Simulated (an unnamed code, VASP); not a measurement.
# One calculation of CdS, two programs

The input INCAR:

```
SYSTEM = CdS
ALGO = Normal
EDIFF = 1E-7
EDIFFG = -0.01
ENCUT = 600
GGA = PE
IBRION = 2
ISIF = 3
ISMEAR = 0
LASPH = .True.
LCHARG = .False.
LREAL = .False.
LWAVE = .False.
NELM = 100
NSW = 100
PREC = Accurate
SIGMA = 0.02
```

The input KPOINTS:

```
k-points
0
Gamma
  8 8 4
  0 0 0
```

File POSCAR:

```
CdS
1.0
    3.6385867603     -2.1055048822      0.0000000000
    3.6385867603      2.1055048822      0.0000000000
   -0.0579465032      0.0000000000      6.7951229072
Cd S
2 2
Direct
    0.2185456753      0.2185456753      0.6748936269
    0.8863684830      0.8863684830      0.1748281835
    0.8858547650      0.8858547650      0.7970876835
    0.2207961884      0.2207961884      0.2972435362
```

Input for the unnamed code:

```yaml
crystal:
  lattice:
    - [3.6385867603, -2.1055048822, 0.0]
    - [3.6385867603, 2.1055048822, 0.0]
    - [-0.0579465032, 0.0, 6.7951229072]
  atoms:
    - { symbol: Cd, position: [0.2185456753, 0.2185456753, 0.6748936269] }
    - { symbol: Cd, position: [0.886368483, 0.886368483, 0.1748281835] }
    - { symbol: S, position: [0.885854765, 0.885854765, 0.7970876835] }
    - { symbol: S, position: [0.2207961884, 0.2207961884, 0.2972435362] }
basis:
  ecutwfc: 420
kpoints:
  mp_grid: { grid: [8, 8, 4] }
hamiltonian:
  xc: pbe
scf:
  occupations: { method: gaussian, width: 0.02 }
output:
  forces: true
  stress: true
  eigenvalues: true
relax:
  adjacent_minimum: "off"
  f_tol: 0.01
  max_steps: 80
  cell: { stress_tol: 0.05 }
```

Alike in both runs: task relaxation of cell and atoms; functional PBE; k mesh 8 × 8 × 4; occupations gaussian, width 0.02 eV; no spin polarisation.

|  | VASP | unnamed code |
| --- | --- | --- |
| version | VASP 6.6.1 | unnamed code |
| potentials or method | VASP PAW PBE potentials, release 64 (Cd, S) | scalar-relativistic, plane waves, PAW |
| plane-wave cutoff (eV) | 600 | 420 |
| valence electrons in the cell | 36 | 52 |

VASP gave:

- gap on the k mesh at the Fermi level, each at its own relaxed structure (eV): 1.10
- relaxed volume (Å³/atom): 26.17
- relaxed length of the cell vector where the two differ most in proportion (Å): 4.203

Q: What did the unnamed code give for the same quantities?

A: gap on the k mesh at the Fermi level, each at its own relaxed structure (eV): 1.11; relaxed volume (Å³/atom): 26.04; relaxed length of the cell vector where the two differ most in proportion (Å): 4.196.

VASP's potentials hold 36 valence electrons a cell and the unnamed code's 52, so a difference there can come from the potentials and not from the codes.

Cost of the runs:

|  | unnamed code | VASP |
| --- | --- | --- |
| wall time | 83 s | not given |
| run on | 1 thread | 1 core |
| processor | Arm Neoverse V1 | Intel Xeon 8259CL |
| launch command | `dft run input.yaml --threads 1 --pin off --max-ram 2560MiB --backend cpu --events-out ev --progress --plain --runs-dir out` | `mpirun -np 1 vasp_std > vasp.out` |

Each run was timed once on a host shared with other jobs, which can slow it. The unnamed code's time covers its whole relaxation, of 4 steps. The unnamed code was a development build. These times show the scale of the cost.
